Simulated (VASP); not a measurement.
# Ag (Fm-3m) in VASP: notebook

Runs on Ag. Level: PBEsol+D3(BJ). Tasks: single point, relaxation of cell and atoms.

Program: VASP 6.6.1. These are calculated values, not measurements. Logs are shortened: lines on timing, memory, paths and dates and some standing lists are left out, and cuts for length are marked.

### 1 The cell of the first run

The structure is cubic, space group Fm-3m (No. 225). Conventional cell: a = 3.996 Å, b = 3.996 Å, c = 3.996 Å, α = 90.00°, β = 90.00°, γ = 90.00°. Ag (site symmetry m-3m) has 12 Ag at 2.83 Å within 3.7 Å.

### 2 Single point, PBEsol+D3(BJ)

INCAR

```
ALGO = Normal ; EDIFF = 1E-6
ENCUT = 500 ; GGA = PS
GGA_COMPAT = F ; ISIF = 2
ISMEAR = 0 ; IVDW = 12
LASPH = T ; LCHARG = F
LREAL = F ; LWAVE = F
NBANDS = 12 ; NELM = 120
PREC = Accurate ; SIGMA = 0.1
```

KPOINTS

```
k-points
0
Gamma
  18 18 18
```

POSCAR

```
Ag
1.0
    0.0000000000      1.9978847273      1.9978847273
    1.9978847273      0.0000000000      1.9978847273
    1.9978847273      1.9978847273      0.0000000000
Ag
1
Direct
    0.0000000000      0.0000000000      0.0000000000
```

Potentials or basis: VASP PAW PBE potentials, release 64 (Ag).

On the command line:

```bash
$ cat potpaw_PBE.64/Ag/POTCAR > POTCAR
$ mpirun -np 1 vasp_std > vasp.out
```

OUTCAR:

```text
EDIFF = 1E-6
   ENCUT = 500
   GGA = PS
   ISIF = 2
   ISMEAR = 0
   IVDW = 12
   LASPH = T
   LREAL = F
   NELM = 120
   PREC = Accurate
 IVDW          = 12

 ion  position               nearest neighbor table
   1  0.000  0.000  0.000-

  LATTYP: Found a face centered cubic cell.
 ALAT       =     3.9957694546

  Lattice vectors:

 A1 = (   0.0000000000,   1.9978847273,   1.9978847273)
 A2 = (   1.9978847273,   0.0000000000,   1.9978847273)
 A3 = (   1.9978847273,   1.9978847273,   0.0000000000)

Analysis of symmetry for initial positions (statically):
=====================================================================
 Subroutine PRICEL returns:
 Original cell was already a primitive cell.

 Routine SETGRP: Setting up the symmetry group for a
 face centered cubic supercell.

 Subroutine GETGRP returns: Found 48 space group operations
 (whereof 48 operations were pure point group operations)
 out of a pool of 48 trial point group operations.

The static configuration has the point symmetry O_h .

Analysis of symmetry for dynamics (positions and initial velocities):
=====================================================================
 Subroutine PRICEL returns:
 Original cell was already a primitive cell.

 Routine SETGRP: Setting up the symmetry group for a
 face centered cubic supercell.

 Subroutine GETGRP returns: Found 48 space group operations
 (whereof 48 operations were pure point group operations)
 out of a pool of 48 trial point group operations.

The dynamic configuration has the point symmetry O_h .

 Subroutine INISYM returns: Found 48 space group operations
 (whereof 48 operations are pure point group operations),
 and found     1 'primitive' translations

----------------------------------------------------------------------------------------

                                     Primitive cell

  volume of cell :      15.9493

  direct lattice vectors                    reciprocal lattice vectors
     0.000000000  1.997884727  1.997884727    -0.250264689  0.250264689  0.250264689
     1.997884727  0.000000000  1.997884727     0.250264689 -0.250264689  0.250264689
     1.997884727  1.997884727  0.000000000     0.250264689  0.250264689 -0.250264689

  length of vectors
     2.825435677  2.825435677  2.825435677     0.433471157  0.433471157  0.433471157

  position of ions in fractional coordinates (direct lattice)
     0.000000000  0.000000000  0.000000000

  ion indices of the primitive-cell ions
   primitive index   ion index
                 1           1

----------------------------------------------------------------------------------------

 KPOINTS: k-points

Automatic generation of k-mesh.
 Grid dimensions read from file:
 generate k-points for:   18   18   18

 Generating k-lattice:

  Cartesian coordinates                     Fractional coordinates (reciprocal lattice)
    -0.013903594  0.013903594  0.013903594     0.055555556  0.000000000  0.000000000
     0.013903594 -0.013903594  0.013903594     0.000000000  0.055555556  0.000000000
     0.013903594  0.013903594 -0.013903594     0.000000000  0.000000000  0.055555556

  Length of vectors
     0.024081731  0.024081731  0.024081731

  Shift w.r.t. Gamma in fractional coordinates (k-lattice)
     0.000000000  0.000000000  0.000000000

 Subroutine IBZKPT returns following result:
 ===========================================

 Found    195 irreducible k-points:

 Following reciprocal coordinates:
            Coordinates               Weight
  0.000000  0.000000  0.000000      1.000000
  0.055556  0.000000  0.000000      8.000000
  0.111111  0.000000  0.000000      8.000000
  0.166667  0.000000  0.000000      8.000000
  0.222222  0.000000  0.000000      8.000000
  0.277778  0.000000  0.000000      8.000000
[... 16 lines left out ...]
 -0.277778  0.055556  0.000000     24.000000
 -0.222222  0.055556  0.000000     24.000000
 [... further k-points ...]
   k-points           NKPTS =    195   k-points in BZ     NKDIM =    195   number of bands    NBANDS=     12
   number of dos      NEDOS =    301   number of ions     NIONS =      1
   total plane-waves  NPLWV =  13824
   dimension x,y,z NGX =    24 NGY =   24 NGZ =   24
   dimension x,y,z NGXF=    48 NGYF=   48 NGZF=   48
   ions per type =               1
   NGX,Y,Z   is equivalent  to a cutoff of  14.12, 14.12, 14.12 a.u.
   NGXF,Y,Z  is equivalent  to a cutoff of  28.24, 28.24, 28.24 a.u.
 SYSTEM =  unknown system
   PREC   = accura    normal or accurate (medium, high low for compatibility)
   ISTART =      0    job   : 0-new  1-cont  2-samecut
   ICHARG =      2    charge: 1-file 2-atom 10-const
   ISPIN  =      1    spin polarized calculation?
   LNONCOLLINEAR =      F non collinear calculations
   LSORBIT =      F    spin-orbit coupling
   LASPH  =      T    aspherical Exc in radial PAW
   ENCUT  =  500.0 eV  36.75 Ry    6.06 a.u.   5.15  5.15  5.15*2*pi/ulx,y,z
   NELM   =    120;   NELMIN=  2; NELMDL= -5     # of ELM steps
   EDIFF  = 0.1E-05   stopping-criterion for ELM
   LREAL  =      F    real-space projection
   EDIFFG = 0.1E-04   stopping-criterion for IOM
   NSW    =      0    number of steps for IOM
   IBRION =     -1    ionic relax: 0-MD 1-quasi-New 2-CG
   NFREE  =      0    steps in history (QN), initial steepest desc. (CG)
   ISIF   =      2    stress and relaxation
   ISYM   =      2    0-nonsym 1-usesym 2-fastsym
   POTIM  = 0.5000    time-step for ionic-motion
   TEBEG  =    0.0;   TEEND  =   0.0 temperature during run
   PSTRESS=    0.0 pullay stress
   NELECT =      11.0000    total number of electrons
   NUPDOWN=      -1.0000    fix difference up-down
   EMIN   =  10.00;   EMAX   =-10.00  energy-range for DOS
   EFERMI =   0.00;   METHOD = LEGACY
   ISMEAR =     0;   SIGMA  =   0.10  broadening in eV -4-tet -1-fermi 0-gaus
   EFERMI_NEDOS =   21; number of points for ismear=-14 and -15
   IALGO  =     38    algorithm
   IMIX   =      4    mixing-type and parameters
     AMIX     =   0.40;   BMIX     =  1.00
     AMIX_MAG =   1.60;   BMIX_MAG =  1.00
  volume/ion in A,a.u.               =      15.95       107.63
  Fermi-wavevector in a.u.,A,eV,Ry     =   1.446412  2.733322 28.464847  2.092107
  Thomas-Fermi vector in A             =   2.564483
   LORBIT       =      0    0 simple, 1 ext, 2 COOP (PROOUT), +10 PAW based schemes
   GGA     = PS    functional components
   LHFCALC =     F    Hartree Fock is set to
   AEXX    =    0.0000 exact exchange contribution
   IVDW    =    12    specifies the selected vdW correction
   LEPSILON=     F    determine dielectric tensor
   LRPA    =     F    only Hartree local field effects (RPA)
 non-spin polarized calculation
 Gauss-broadening in eV      SIGMA  =   0.10
  energy-cutoff  :      500.00
  volume of cell :       15.95
 maximum number of plane-waves:       419
 NGX is ok and might be reduce to    24

 number of electron      11.0000002 magnetization

 Free energy of the ion-electron system (eV)
  ---------------------------------------------------
  ext. energy  EPLUGINS =         0.00000000
  ---------------------------------------------------
  free energy    TOTEN  =        -3.30019272 eV

  energy without entropy =       -3.29923075  energy(sigma->0) =       -3.29971174

 E-fermi :   9.1631     XC(G=0): -12.8148

 val. band max:        9.1301243109   @ k =   0.5000   0.2778   0.1111
 cond. band min:       9.3027536746   @ k =   0.5000   0.1111   0.0000
 fundamental gap:      0.1726293637
 Fermi energy:         9.1631234185

 k-point     1 :       0.0000    0.0000    0.0000
  band No.  band energies     occupation
      1       0.8562      2.00000
      2       4.1706      2.00000
      3       4.1706      2.00000
      4       4.1706      2.00000
      5       5.3484      2.00000
      6       5.3484      2.00000
      7      25.3083      0.00000
      8      29.2776      0.00000
      9      29.2776      0.00000
     10      29.2776      0.00000
     11      34.2736      0.00000
     12      35.8733      0.00000

 k-point     2 :       0.0556    0.0000    0.0000
  band No.  band energies     occupation
      1       0.9585      2.00000
      2       4.1440      2.00000
      3       4.2009      2.00000
      4       4.2009      2.00000
      5       5.3360      2.00000
      6       5.3360      2.00000
      7      25.3556      0.00000
      8      28.4389      0.00000
      9      29.3417      0.00000
     10      29.3417      0.00000
     11      34.5454      0.00000
     12      35.7130      0.00000

 k-point     3 :       0.1111    0.0000    0.0000
  band No.  band energies     occupation
      1       1.2540      2.00000
      2       4.0808      2.00000
      3       4.2797      2.00000
      4       4.2797      2.00000
      5       5.3113      2.00000
      6       5.3113      2.00000
      7      25.2646      0.00000
      8      26.9295      0.00000
      9      29.5095      0.00000
     10      29.5095      0.00000
     11      33.7082      0.00000
     12      35.1937      0.00000

 k-point     4 :       0.1667    0.0000    0.0000
  band No.  band energies     occupation
      1       1.6975      2.00000
      2       4.0402      2.00000
      3       4.3675      2.00000
      4       4.3675      2.00000
      5       5.3141      2.00000
      6       5.3141      2.00000
      7      23.9712      0.00000
      8      26.3228      0.00000
      9      29.7005      0.00000
     10      29.7005      0.00000
     11      32.8513      0.00000
     12      34.3635      0.00000

 k-point     5 :       0.2222    0.0000    0.0000
  band No.  band energies     occupation
      1       2.1631      2.00000
      2       4.1638      2.00000
      3       4.4054      2.00000
      4       4.4054      2.00000
      5       5.4005      2.00000
      6       5.4005      2.00000
      7      21.9060      0.00000
      8      26.1590      0.00000
      9      29.7574      0.00000
     10      29.7574      0.00000
     11      32.6096      0.00000
     12      33.5098      0.00000
[... 228 lines left out ...]
      1       2.4794      2.00000
      2       4.1688      2.00000
      3       4.2352      2.00000
      4       5.8451      2.00000
      5       6.0039      2.00000
      6       7.5808      2.00000
      7      15.0189      0.00000
      8      24.7158      0.00000
      9      27.0591      0.00000
     10      28.4233      0.00000
     11      32.9970      0.00000
     12      33.2063      0.00000

 k-point    22 :      -0.3333    0.0556    0.0000
  band No.  band energies     occupation
      1       2.5397      2.00000
      2       4.2455      2.00000
      3       4.3048      2.00000
      4       5.4298      2.00000
      5       5.7631      2.00000
      6       6.6079      2.00000
      7      16.9482      0.00000
      8      25.0254      0.00000
      9      27.4144      0.00000
     10      29.4261      0.00000
     11      32.7260      0.00000
     12      32.7840      0.00000

 k-point    23 :      -0.2778    0.0556    0.0000
  band No.  band energies     occupation
      1       2.5483      2.00000
      2       4.3144      2.00000
      3       4.3875      2.00000
      4       4.7619      2.00000
      5       5.5026      2.00000
      6       6.0276      2.00000
      7      19.0642      0.00000
      8      25.4036      0.00000
      9      27.9526      0.00000
     10      30.6012      0.00000
     11      32.1051      0.00000
     12      32.4267      0.00000

 k-point    24 :      -0.2222    0.0556    0.0000
  band No.  band energies     occupation
      1       2.3675      2.00000
      2       4.1376      2.00000
      3       4.4456      2.00000
      4       4.4501      2.00000
      5       5.2868      2.00000
      6       5.6932      2.00000
      7      21.2482      0.00000
      8      25.7480      0.00000
      9      28.4934      0.00000
     10      31.2678      0.00000
     11      31.5566      0.00000
     12      32.7176      0.00000

 [... further k-points ...]

------------------------ aborting loop because EDIFF is reached ----------------------------------------

 Edisp (eV)   -0.58379

 E8    (eV) :    -0.3873

  FORCE on cell =-STRESS in cart. coord.  units (eV):
  Direction    XX          YY          ZZ          XY          YZ          ZX
  --------------------------------------------------------------------------------------
  -------------------------------------------------------------------------------------
  Total      -0.03032    -0.03032    -0.03032    -0.00000     0.00000     0.00000
  in kB      -3.04558    -3.04558    -3.04558    -0.00000     0.00000     0.00000
  external pressure =       -3.05 kB  Pullay stress =        0.00 kB

 VOLUME and BASIS-vectors are now :
 -----------------------------------------------------------------------------
  energy-cutoff  :      500.00
  volume of cell :       15.95
      direct lattice vectors                 reciprocal lattice vectors
     0.000000000  1.997884727  1.997884727    -0.250264689  0.250264689  0.250264689
     1.997884727  0.000000000  1.997884727     0.250264689 -0.250264689  0.250264689
     1.997884727  1.997884727  0.000000000     0.250264689  0.250264689 -0.250264689

 POSITION                                       TOTAL-FORCE (eV/Angst)
 -----------------------------------------------------------------------------------
      0.00000      0.00000      0.00000         0.000000      0.000000      0.000000
 -----------------------------------------------------------------------------------
    total drift:                               -0.000000      0.000000      0.000000

  FREE ENERGIE OF THE ION-ELECTRON SYSTEM (eV)
  ---------------------------------------------------
  free  energy   TOTEN  =        -3.8839800460 eV

  energy  without entropy=       -3.8830180779  energy(sigma->0) =       -3.88349906
```

Wall time 19 s (1 thread of Intel Xeon (Emerald Rapids), shared host); peak memory 0.17 GiB.

What came out:

```yaml
Free_energy: -3.8840 eV
Pressure: -0.3 GPa
Band_gap_on_the_k_mesh: zero (an odd number of electrons rules out a gap without spin polarisation)
Dispersion_energy_per_atom: -0.584 eV
```

Caveat: the PAW data sets were made with another functional, which shifts forces and pressure a little.

### 3 Relaxation of cell and atoms, PBEsol+D3(BJ)

This run uses another cell than the first one, of 16.73 Å³/atom.

INCAR

```
SYSTEM = Ag
PREC = Accurate ; ENCUT = 500
EDIFF = 1E-7 ; ISMEAR = 0
SIGMA = 0.1 ; LREAL = .False.
LASPH = .True. ; NELM = 120
ALGO = Normal ; ISIF = 3
LWAVE = .False. ; LCHARG = .False.
GGA = PS ; IVDW = 12
IBRION = 2 ; NSW = 100
EDIFFG = -0.002 ; GGA_COMPAT = .False.
NELMIN = 4
```

KPOINTS

```
regular mesh
0
Gamma
  18 18 18
  0 0 0
```

POSCAR

```
Ag
1.0
    0.0000000000      2.0300000000      2.0300000000
    2.0300000000      0.0000000000      2.0300000000
    2.0300000000      2.0300000000      0.0000000000
Ag
1
Direct
    0.0000000000      0.0000000000      0.0000000000
```

Potentials or basis: VASP PAW PBE potentials, release 64 (Ag).

On the command line:

```bash
$ cat potpaw_PBE.64/Ag/POTCAR > POTCAR
$ mpirun -np 1 vasp_std > vasp.out
```

It took 68 s on 1 thread of Intel Xeon 8481C, shared host; peak memory 0.18 GiB.

The run converged. Its results:

```
Free energy                           : -3.8844 eV
Relaxed volume                        : 15.91 Å³/atom
Relaxed cell                          : a = 2.823 Å, b = 2.823 Å, c = 2.823 Å, α = 60.00°, β = 60.00°, γ = 60.00°
Space group after relaxing (to 0.1 Å) : Fm-3m (No. 225)
Energy gained by relaxing             : 16.6 meV/atom
Ionic steps                           : 6
Pressure after relaxing               : 0.0 GPa
Band gap on the k mesh                : zero (an odd number of electrons rules out a gap without spin polarisation)
Dispersion energy per atom            : -0.585 eV
```

The path:
```csv
step,energy change (eV),largest force (eV/Å),pressure (GPa),volume (Å³)
1,0.0000,0.0000,-6.11,16.73
2,-0.0027,0.0000,6.88,15.23
3,-0.0166,0.0000,-0.04,15.91
4,-0.0166,0.0000,0.10,15.90
5,-0.0166,0.0000,-0.07,15.92
6,-0.0166,0.0000,0.00,15.91
```

Final structure:
```
Ag
1.0
     0.00000    1.99621    1.99621
     1.99621    0.00000    1.99621
     1.99621    1.99621    0.00000
Ag
1
Direct
  0.00000 0.00000 0.00000
```

Levels at points of the mesh, in eV from the Fermi level:
```tsv
k point	band 3	band 4	band 5	band 6	band 7	band 8	band 9
(0.00, 0.00, 0.00)	-5.00	-5.00	-3.82	-3.82	16.15	20.13	20.13
(0.50, 0.00, 0.00)	-5.03	-2.92	-2.92	-0.62	4.02	15.39	18.56
(0.50, 0.50, 0.00)	-2.95	-2.68	-2.68	1.50	7.31	10.98	10.98
```

Caveat: the PAW data sets were made with another functional, which shifts forces and pressure a little.

The gap in the log of VASP goes by the Fermi energy; the results here count the filled bands.